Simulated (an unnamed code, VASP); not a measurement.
## Mo in VASP and in the unnamed code

The input INCAR:

```
ALGO     = Normal         # electronic algorithm
EDIFF    = 1E-6           # SCF threshold, eV
ENCUT    = 520            # plane-wave cutoff, eV
ISIF     = 2              # what is computed and relaxed
ISMEAR   = -1             # smearing method
LASPH    = True           # aspherical terms in the spheres
LCHARG   = True           # write CHGCAR
LELF     = True           # ELF
LREAL    = False          # projectors in reciprocal space
LVHAR    = True         
LWAVE    = False          # write WAVECAR
NBANDS   = 13             # bands
NELM     = 100            # most SCF steps
PREC     = Accurate       # precision mode
SIGMA    = 0.6            # smearing width, eV
```

KPOINTS

```
k-points
0
Gamma
  14 14 14
```

File POSCAR:

```
Mo
1.0
   -1.5565618036      1.5565618036      1.5565618036
    1.5565618036     -1.5565618036      1.5565618036
    1.5565618036      1.5565618036     -1.5565618036
Mo
1
Direct
    0.0000000000      0.0000000000      0.0000000000
```

Input for the unnamed code:

```yaml
crystal:
  lattice:
    - [-1.5565618036, 1.5565618036, 1.5565618036]
    - [1.5565618036, -1.5565618036, 1.5565618036]
    - [1.5565618036, 1.5565618036, -1.5565618036]
  atoms:
    - { symbol: Mo, position: [0.0, 0.0, 0.0] }
hamiltonian:
  xc: lda
  pseudopotentials:
    kind: paw
    paw:
      Mo: "pseudopotentials/Mo.paw"
basis:
  ecutwfc: 420
  fft_grid_basis: typed
kpoints:
  mp_grid: { grid: [14, 14, 14], shift: [0, 0, 0] }
magnetization:
  spin_polarized: false
scf:
  occupations: { method: fermi_dirac, width: 0.6 }
  lower_state_search: "off"
output:
  stress: true
```

Alike in both runs: task single point; functional LDA; k mesh 14 × 14 × 14; occupations fermi-dirac, width 0.6 eV; no spin polarisation.

|  | VASP | unnamed code |
| --- | --- | --- |
| version | VASP 6.6.1 | unnamed code |
| potentials or method | VASP PAW LDA potentials, release 64 (Mo_sv), cutoff 520 eV | plane waves (420 eV) with PAW, scalar-relativistic |
| valence electrons in the cell | 14 | 14 |

```tsv
	VASP	unnamed code	unnamed code less VASP
pressure (GPa)	6.6	5.5	-1.18
```

LDA's correlation is that of Perdew and Zunger in VASP and of Perdew and Wang (1992) in the unnamed code.

Time and hardware:

- unnamed code: 0.74 s of wall time on 2 threads of an Arm Neoverse V1, started by `dft run input.yaml --threads 2 --pin off --max-ram 5120MiB --backend cpu --events-out ev --progress --plain --runs-dir out`.

Each time is that of a single run on a host shared with other jobs, which can slow it. A run may also have computed things that aren't shown. The unnamed code was a development build. These times show the scale of the cost.
